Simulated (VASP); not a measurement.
# BaTeH6 in VASP: further runs, part 2 of 2

VASP 6.6.1. Earlier steps stand in the parts before.

**3. Single point, PBEsol**

This run uses another cell than the first one, of 23.05 Å³/atom.

File INCAR:

```
SYSTEM = BaTeH6
  ALGO = Normal
  EDIFF = 1E-7
  ENCUT = 520
  GGA = PS
  ISIF = 2
  ISMEAR = -1
  LASPH = .TRUE.
  LCHARG = .FALSE.
  LREAL = .FALSE.
  LWAVE = .FALSE.
  NBANDS = 21
  NELM = 80
  PREC = Accurate
  SIGMA = 0.05
```

File KPOINTS:

```
k-points
0
G
  4 4 4
  0 0 0
```

File POSCAR:

```
BaTeH6
1.0
   -0.0048735228      4.4980980912      4.4975310137
    4.5118032478     -0.0188921196      4.5117863862
    4.5183577534      4.5186470112     -0.0256369954
Ba Te H
1 1 6
Direct
    0.5023828896      0.4987253232      0.5027362103
    0.0024324317     -0.0012632086      0.0027071427
    0.7858347443      0.2111209995      0.2190531595
    0.2192358374      0.7866143731      0.7862313724
    0.2149541932      0.7827825462      0.2187730631
    0.7901376565      0.2148793543      0.7863424480
    0.2166188573      0.2130476837      0.7930687353
    0.7881359572      0.7841393926      0.2125757948
```

Potentials or basis: VASP PAW PBE potentials, release 64 (Ba_sv, Te, H).

The run is started by

```bash
$ cat potpaw_PBE.64/Ba_sv/POTCAR potpaw_PBE.64/Te/POTCAR potpaw_PBE.64/H/POTCAR > POTCAR
$ mpirun -np 1 vasp_std > vasp.out
```

OUTCAR:

```text
SYSTEM = BaTeH6
   EDIFF = 1E-7
   ENCUT = 520
   GGA = PS
   ISIF = 2
   ISMEAR = -1
   LASPH = .TRUE.
   LREAL = .FALSE.
   NELM = 80
   PREC = Accurate

 ion  position               nearest neighbor table
   1  0.502  0.499  0.503-   8 2.58   3 2.58   6 2.58   4 2.58   5 2.58   7 2.58
   2  0.002  0.999  0.003-   7 1.94   4 1.94   5 1.94   6 1.94   3 1.94   8 1.94
   3  0.786  0.211  0.219-   2 1.94   1 2.58
   4  0.219  0.787  0.786-   2 1.94   1 2.58
   5  0.215  0.783  0.219-   2 1.94   1 2.58
   6  0.790  0.215  0.786-   2 1.94   1 2.58
   7  0.217  0.213  0.793-   2 1.94   1 2.58
   8  0.788  0.784  0.213-   2 1.94   1 2.58

  Warning from LATTYP: Got some problem with cell dimensions!
  Tried to take original basis but could not verify dimensions!
  LATTYP: Found a triclinic cell.
 ALAT       =    11.0304609266
 B/A-ratio  =     0.5766642267
 C/A-ratio  =     0.5817500214
 COS(alpha) =     0.0000750114
 COS(beta)  =     0.2917761317
 COS(gamma) =     0.8643926958

  Lattice vectors:

 A1 = (  -4.5134842306,  -9.0167451024,  -4.4718940183)
 A2 = (   0.0048735228,  -4.4980980912,  -4.4975310137)
 A3 = (  -0.0065545056,  -4.5375391308,   4.5374233816)

Analysis of symmetry for initial positions (statically):
=====================================================================
 Subroutine PRICEL returns:
 Original cell was already a primitive cell.

 Routine SETGRP: Setting up the symmetry group for a
 triclinic supercell.

 Subroutine GETGRP returns: Found  1 space group operations
 (whereof  1 operations were pure point group operations)
 out of a pool of  2 trial point group operations.

The static configuration has the point symmetry C_1 .

Analysis of symmetry for dynamics (positions and initial velocities):
=====================================================================
 Subroutine PRICEL returns:
 Original cell was already a primitive cell.

 Routine SETGRP: Setting up the symmetry group for a
 triclinic supercell.

 Subroutine GETGRP returns: Found  1 space group operations
 (whereof  1 operations were pure point group operations)
 out of a pool of  2 trial point group operations.

The dynamic configuration has the point symmetry C_1 .

 Subroutine INISYM returns: Found  1 space group operations
 (whereof  1 operations are pure point group operations),
 and found     1 'primitive' translations

----------------------------------------------------------------------------------------

                                     Primitive cell

  volume of cell :     184.3935

  direct lattice vectors                    reciprocal lattice vectors
    -0.004873523  4.498098091  4.497531014    -0.110560789  0.111183633  0.111026759
     4.511803248 -0.018892120  4.511786386     0.110839470 -0.110206348  0.110340349
     4.518357753  4.518647011 -0.025636995     0.110521416  0.110166402 -0.110060531

  length of vectors
     6.360872221  6.380669389  6.390178781     0.192126077  0.191326475  0.190957953

  position of ions in fractional coordinates (direct lattice)
     0.502382890  0.498725323  0.502736210
     0.002432432  0.998736791  0.002707143
     0.785834744  0.211120999  0.219053159
[... 46 lines left out ...]
  0.250000 -0.000000 -0.000000      2.000000
  0.500000 -0.000000 -0.000000      1.000000
  0.000000  0.250000  0.000000      2.000000
  0.250000  0.250000  0.000000      2.000000
  0.500000  0.250000 -0.000000      2.000000
[... 16 lines left out ...]
 -0.000000 -0.250000  0.250000      2.000000
  0.250000 -0.250000  0.250000      2.000000
 [... further k-points ...]
   k-points           NKPTS =     36   k-points in BZ     NKDIM =     36   number of bands    NBANDS=     21
   number of dos      NEDOS =    301   number of ions     NIONS =      8
   total plane-waves  NPLWV = 110592
   dimension x,y,z NGX =    48 NGY =   48 NGZ =   48
   dimension x,y,z NGXF=    96 NGYF=   96 NGZF=   96
   ions per type =               1   1   6
   NGX,Y,Z   is equivalent  to a cutoff of  12.55, 12.51, 12.49 a.u.
   NGXF,Y,Z  is equivalent  to a cutoff of  25.09, 25.01, 24.98 a.u.
 SYSTEM =  BaTeH6
   PREC   = accura    normal or accurate (medium, high low for compatibility)
   ISTART =      0    job   : 0-new  1-cont  2-samecut
   ICHARG =      2    charge: 1-file 2-atom 10-const
   ISPIN  =      1    spin polarized calculation?
   LNONCOLLINEAR =      F non collinear calculations
   LSORBIT =      F    spin-orbit coupling
   LASPH  =      T    aspherical Exc in radial PAW
   ENCUT  =  520.0 eV  38.22 Ry    6.18 a.u.  11.83 11.86 11.88*2*pi/ulx,y,z
   NELM   =     80;   NELMIN=  2; NELMDL= -5     # of ELM steps
   EDIFF  = 0.1E-06   stopping-criterion for ELM
   LREAL  =      F    real-space projection
   EDIFFG = 0.1E-05   stopping-criterion for IOM
   NSW    =      0    number of steps for IOM
   IBRION =     -1    ionic relax: 0-MD 1-quasi-New 2-CG
   NFREE  =      0    steps in history (QN), initial steepest desc. (CG)
   ISIF   =      2    stress and relaxation
   ISYM   =      2    0-nonsym 1-usesym 2-fastsym
   POTIM  = 0.5000    time-step for ionic-motion
   TEBEG  =    0.0;   TEEND  =   0.0 temperature during run
   PSTRESS=    0.0 pullay stress
   NELECT =      22.0000    total number of electrons
   NUPDOWN=      -1.0000    fix difference up-down
   EMIN   =  10.00;   EMAX   =-10.00  energy-range for DOS
   EFERMI =   0.00;   METHOD = LEGACY
   ISMEAR =    -1;   SIGMA  =   0.05  broadening in eV -4-tet -1-fermi 0-gaus
   EFERMI_NEDOS =   21; number of points for ismear=-14 and -15
   IALGO  =     38    algorithm
   IMIX   =      4    mixing-type and parameters
     AMIX     =   0.40;   BMIX     =  1.00
     AMIX_MAG =   1.60;   BMIX_MAG =  1.00
  volume/ion in A,a.u.               =      23.05       155.54
  Fermi-wavevector in a.u.,A,eV,Ry     =   0.805936  1.522998  8.837431  0.649533
  Thomas-Fermi vector in A             =   1.914274
   LORBIT       =      0    0 simple, 1 ext, 2 COOP (PROOUT), +10 PAW based schemes
   GGA     = PS    functional components
   LHFCALC =     F    Hartree Fock is set to
   AEXX    =    0.0000 exact exchange contribution
   IVDW    =     0    specifies the selected vdW correction
   LEPSILON=     F    determine dielectric tensor
   LRPA    =     F    only Hartree local field effects (RPA)
 non-spin polarized calculation
  energy-cutoff  :      520.00
  volume of cell :      184.39
 maximum number of plane-waves:      4983
   NGX = 23   NGY = 23   NGZ = 23

 number of electron      22.0000000 magnetization

 Free energy of the ion-electron system (eV)
  ---------------------------------------------------
  ext. energy  EPLUGINS =         0.00000000
  ---------------------------------------------------
  free energy    TOTEN  =       -22.88493231 eV

  energy without entropy =      -22.88493221  energy(sigma->0) =      -22.88493226

 E-fermi :   0.9298     XC(G=0):  -6.3625

 val. band max:        0.2085448976   @ k =   0.5000   0.5000   0.5000
 cond. band min:       1.6406270944   @ k =   0.5000   0.5000   0.0000
 fundamental gap:      1.4320821969
 Fermi energy:         0.9297765978

 k-point     1 :       0.0000    0.0000    0.0000
  band No.  band energies     occupation
      1     -28.0100      2.00000
      2     -13.2300      2.00000
      3     -13.2293      2.00000
      4     -13.2284      2.00000
      5     -12.6598      2.00000
      6      -5.3702      2.00000
[... 565 lines left out ...]
     20       5.5798      0.00000
     21       6.1038      0.00000

 [... further k-points ...]

------------------------ aborting loop because EDIFF is reached ----------------------------------------

  FORCE on cell =-STRESS in cart. coord.  units (eV):
  Direction    XX          YY          ZZ          XY          YZ          ZX
  --------------------------------------------------------------------------------------
  -------------------------------------------------------------------------------------
  Total        0.1550459      0.1517109      0.1532244     -0.0002521      0.0070312      0.0019789
  in kB        1.3471791      1.3182020      1.3313522     -0.0021908      0.0610932      0.0171946
  external PRESSURE =       1.3322444 kB  Pullay stress =       0.0000000 kB

 VOLUME and BASIS-vectors are now :
 -----------------------------------------------------------------------------
  energy-cutoff  :      520.00
  volume of cell :      184.39
      direct lattice vectors                 reciprocal lattice vectors
    -0.004873523  4.498098091  4.497531014    -0.110560789  0.111183633  0.111026759
     4.511803248 -0.018892120  4.511786386     0.110839470 -0.110206348  0.110340349
     4.518357753  4.518647011 -0.025636995     0.110521416  0.110166402 -0.110060531

 POSITION                                       TOTAL-FORCE (eV/Angst)
 -----------------------------------------------------------------------------------
      4.51924      4.52203      4.49674         0.000091      0.000127     -0.000239
      4.51832      0.00431      4.51696         0.000948     -0.000060     -0.000329
      1.93847      4.52060      4.48123        -0.010357      0.000052     -0.000664
      7.10046      4.52399      4.51490         0.009426     -0.000057      0.000071
      4.51921      1.94065      4.49290         0.000153     -0.009659     -0.000255
      4.51862      7.10326      4.50300        -0.000102      0.009754     -0.000112
      4.54354      4.55395      1.91514         0.000433      0.000621     -0.008632
      4.49454      4.49085      7.07709        -0.000593     -0.000779      0.010162
 -----------------------------------------------------------------------------------
    total drift:                                0.000014     -0.000016     -0.000028

  FREE ENERGIE OF THE ION-ELECTRON SYSTEM (eV)
  ---------------------------------------------------
  free  energy   TOTEN  =       -22.8849323147 eV

  energy  without entropy=      -22.8849322149  energy(sigma->0) =      -22.88493226
```

Run time: 1.7 min. Hardware: 1 thread of Intel Xeon 6975P-C (Granite Rapids), shared host; peak memory 0.41 GiB.

What came out:

```yaml
Free_energy: -22.8849 eV
Pressure: 0.1 GPa
Largest_force: 0.010 eV/Å
Band_gap_on_the_k_mesh: 1.43 eV (least direct gap 1.70 eV)
```

Forces in eV/Å, atoms in the order of the input:
```
Ba   0.000  0.000  0.000
Te   0.001  0.000  0.000
H   -0.010  0.000 -0.001
H    0.009  0.000  0.000
H    0.000 -0.010  0.000
H    0.000  0.010  0.000
H    0.000  0.001 -0.009
H   -0.001 -0.001  0.010
```

Levels at points of the mesh, in eV from the valence-band top:
```csv
k point,band 7,band 8,band 9,band 10,band 11,band 12,band 13,band 14,band 15,band 16
"(0.00, 0.00, 0.00)",-5.56,-5.55,-2.73,-2.73,-1.63,2.00,2.01,2.03,3.43,3.44
"(0.50, 0.00, 0.00)",-5.81,-5.79,-2.00,-1.99,0.00,1.70,1.84,1.85,2.34,2.85
"(0.00, 0.50, 0.00)",-5.80,-5.78,-2.00,-1.99,-0.01,1.69,1.83,1.84,2.34,2.85
"(0.50, 0.50, 0.00)",-5.62,-5.62,-2.84,-2.63,-0.81,1.43,3.24,3.34,3.34,3.56
"(0.00, 0.00, 0.50)",-5.80,-5.78,-1.99,-1.99,-0.01,1.69,1.82,1.84,2.33,2.85
"(0.50, 0.00, 0.50)",-5.62,-5.61,-2.84,-2.63,-0.81,1.43,3.24,3.34,3.34,3.57
"(0.00, 0.50, 0.50)",-5.63,-5.60,-2.84,-2.63,-0.81,1.43,3.24,3.34,3.34,3.56
"(0.50, 0.50, 0.50)",-5.81,-5.79,-2.00,-1.99,0.00,1.70,1.84,1.85,2.35,2.86
```

Caveat: the PAW data sets were made with another functional, which shifts forces and pressure a little; spin-orbit coupling is left out, which moves the levels of the heavy elements. A k mesh can miss the band edges.

**4. Relaxation of cell and atoms, r2SCAN+rVV10**

This run uses another cell than the first one, of 23.03 Å³/atom.

File POSCAR:

```
BaTeH6
1.0
    0.0000000000      4.5162414787      4.5162414787
    4.5162414787      0.0000000000      4.5162414787
    4.5162414787      4.5162414787      0.0000000000
Ba Te H
1 1 6
Direct
    0.5000000000      0.5000000000      0.5000000000
    0.0000000000      0.0000000000      0.0000000000
    0.7855507437      0.2144492563      0.2144492563
    0.2144492563      0.7855507437      0.7855507437
    0.2144492563      0.7855507437      0.2144492563
    0.7855507437      0.2144492563      0.7855507437
    0.2144492563      0.2144492563      0.7855507437
    0.7855507437      0.7855507437      0.2144492563
```

File INCAR.step1:

```
ALGO = Normal
EDIFF = 1E-4
ENCUT = 600
GGA = PE
ISMEAR = -1
LASPH = T
LCHARG = F
LREAL = F
LWAVE = T
NELM = 60
PREC = Accurate
SIGMA = 0.03
```

File INCAR.step2:

```
ALGO = Normal
BPARAM = 11.95
CPARAM = 0.0093
EDIFF = 1E-6
EDIFFG = -0.01
ENCUT = 600
IBRION = 2
ISIF = 3
ISMEAR = -1
ISTART = 1
IVDW_NL = 2
LASPH = T
LCHARG = F
LMIXTAU = T
LREAL = F
LUSE_VDW = T
LWAVE = F
METAGGA = R2SCAN
NELM = 60
NSW = 100
PREC = Accurate
SIGMA = 0.03
```

File KPOINTS:

```
k-points
0
Gamma
  4 4 4
```

Potentials or basis: VASP PAW PBE potentials, release 64 (Ba_sv, Te, H).

The run is started by

```bash
$ cat potpaw_PBE.64/Ba_sv/POTCAR potpaw_PBE.64/Te/POTCAR potpaw_PBE.64/H/POTCAR > POTCAR
$ cp INCAR.step1 INCAR
$ mpirun -np 1 vasp_std > vasp.out
$ cp INCAR.step2 INCAR
$ mpirun -np 1 vasp_std > vasp.out
```

OUTCAR:

```text
BPARAM = 11.95
   EDIFF = 1E-6
   EDIFFG = -0.01
   ENCUT = 600
   IBRION = 2
   ISIF = 3
   ISMEAR = -1
   ISTART = 1
   IVDW_NL = 2
   LASPH = T
   LREAL = F
   METAGGA = R2SCAN
   NELM = 60
   NSW = 100
   PREC = Accurate

 ion  position               nearest neighbor table
   1  0.500  0.500  0.500-   3 2.58   4 2.58   5 2.58   6 2.58   7 2.58   8 2.58
   2  0.000  0.000  0.000-   3 1.94   4 1.94   5 1.94   6 1.94   7 1.94   8 1.94
   3  0.786  0.214  0.214-   2 1.94   1 2.58
   4  0.214  0.786  0.786-   2 1.94   1 2.58
   5  0.214  0.786  0.214-   2 1.94   1 2.58
   6  0.786  0.214  0.786-   2 1.94   1 2.58
   7  0.214  0.214  0.786-   2 1.94   1 2.58
   8  0.786  0.786  0.214-   2 1.94   1 2.58
[... 188 lines left out ...]
  --------------------------------------------------------------------------------------
  -------------------------------------------------------------------------------------
  Total        0.2149128      0.2149128      0.2149128      0.0000000      0.0000000      0.0000000
  in kB        1.8690089      1.8690089      1.8690089      0.0000000      0.0000000      0.0000000
  external PRESSURE =       1.8690089 kB  Pullay stress =       0.0000000 kB
[... 113 lines left out ...]
--------------------------------------- Ionic step        4  -------------------------------------------

 number of electron      21.9999998 magnetization

 Free energy of the ion-electron system (eV)
  ---------------------------------------------------
  ext. energy  EPLUGINS =         0.00000000
  ---------------------------------------------------
  free energy    TOTEN  =       -69.32305533 eV

  energy without entropy =      -69.32305533  energy(sigma->0) =      -69.32305533

 E-fermi :   0.8351     XC(G=0):  -6.5934

 val. band max:        0.1161504836   @ k =   0.5000   0.0000   0.0000
 cond. band min:       1.6914599174   @ k =   0.5000   0.5000   0.0000
 fundamental gap:      1.5753094338
 Fermi energy:         0.8350829155

 k-point     1 :       0.0000    0.0000    0.0000
  band No.  band energies     occupation
      1     -29.0815      2.00000
      2     -13.8771      2.00000
      3     -13.8771      2.00000
      4     -13.8771      2.00000
      5     -13.2259      2.00000
      6      -5.8386      2.00000
[... 176 lines left out ...]
  FREE ENERGIE OF THE ION-ELECTRON SYSTEM (eV)
  ---------------------------------------------------
  free  energy   TOTEN  =       -69.3230553282 eV

  energy  without entropy=      -69.3230553282  energy(sigma->0) =      -69.32305533

 reached required accuracy - stopping structural energy minimisation
```

Run time: 18 min. Hardware: 1 thread of Intel Xeon 6975P-C (Granite Rapids), shared host; peak memory 1 GiB.

What came out:

- Free energy: -69.3231 eV
- Relaxed volume: 23.50 Å³/atom
- Relaxed cell: a = 6.430 Å, b = 6.430 Å, c = 6.430 Å, α = 60.00°, β = 60.00°, γ = 60.00°
- Space group after relaxing (to 0.1 Å): Fm-3m (No. 225)
- Energy gained by relaxing: 1.4 meV/atom
- Ionic steps: 4
- Pressure after relaxing: 0.0 GPa
- Band gap on the k mesh: 1.58 eV (least direct gap 1.95 eV)

Forces on the atoms (eV/Å):
```
Ba   0.000  0.000  0.000
Te   0.000  0.000  0.000
H   -0.002  0.000  0.000
H    0.002  0.000  0.000
H    0.000 -0.002  0.000
H    0.000  0.002  0.000
H    0.000  0.000 -0.002
H    0.000  0.000  0.002
```

The path:
```csv
step,energy change (eV),largest force (eV/Å),pressure (GPa),volume (Å³)
1,0.0000,0.1300,0.19,184.23
2,-0.0050,0.0907,0.18,184.95
3,-0.0108,0.0164,0.15,186.93
4,-0.0114,0.0023,0.01,187.99
```

Final structure:
```yaml
crystal:
  lattice:
    - [0.00000, 4.54678, 4.54678]
    - [4.54678, 0.00000, 4.54678]
    - [4.54678, 4.54678, 0.00000]
  atoms:
    - { symbol: Ba, position: [0.50000, 0.50000, 0.50000] }
    - { symbol: Te, position: [0.00000, 0.00000, 0.00000] }
    - { symbol: H, position: [0.78813, 0.21187, 0.21187] }
    - { symbol: H, position: [0.21187, 0.78813, 0.78813] }
    - { symbol: H, position: [0.21187, 0.78813, 0.21187] }
    - { symbol: H, position: [0.78813, 0.21187, 0.78813] }
    - { symbol: H, position: [0.21187, 0.21187, 0.78813] }
    - { symbol: H, position: [0.78813, 0.78813, 0.21187] }
```

Caveat: the PAW data sets were made with another functional, which shifts forces and pressure a little; spin-orbit coupling is left out, which moves the levels of the heavy elements.

**5. The runs side by side**

```csv
task,level,cell,k mesh,cutoff (eV),smearing,gap on the mesh (eV),pressure (GPa),largest force (eV/Å)
single point,r2SCAN+rVV10,"a = 6.413 Å, angles 60.0°, 8 atoms, atomic positions A",6 × 6 × 6,520,fermi-dirac 0.03 eV,1.56,0.1,0.02
single point,PBEsol,"a = 6.361, b = 6.381, c = 6.390 Å, angles 60.3, 60.2, 60.2°, 8 atoms, atomic positions B",4 × 4 × 4,520,fermi-dirac 0.05 eV,1.43,0.1,0.01
relaxation of cell and atoms,r2SCAN+rVV10,"relaxed from a = 6.387 Å, angles 60.0°, 8 atoms, atomic positions C",4 × 4 × 4,600,fermi-dirac 0.03 eV,1.58,0.0,-
```

Alike in all rows: potentials or basis VASP PAW PBE potentials, release 64 (Ba_sv, Te, H); no spin polarisation.

Caveats: the PAW data sets were made with another functional, which shifts forces and pressure a little; spin-orbit coupling is left out, which moves the levels of the heavy elements.

Total energies depend on the potentials used, so only differences within one code and one set of settings carry meaning.
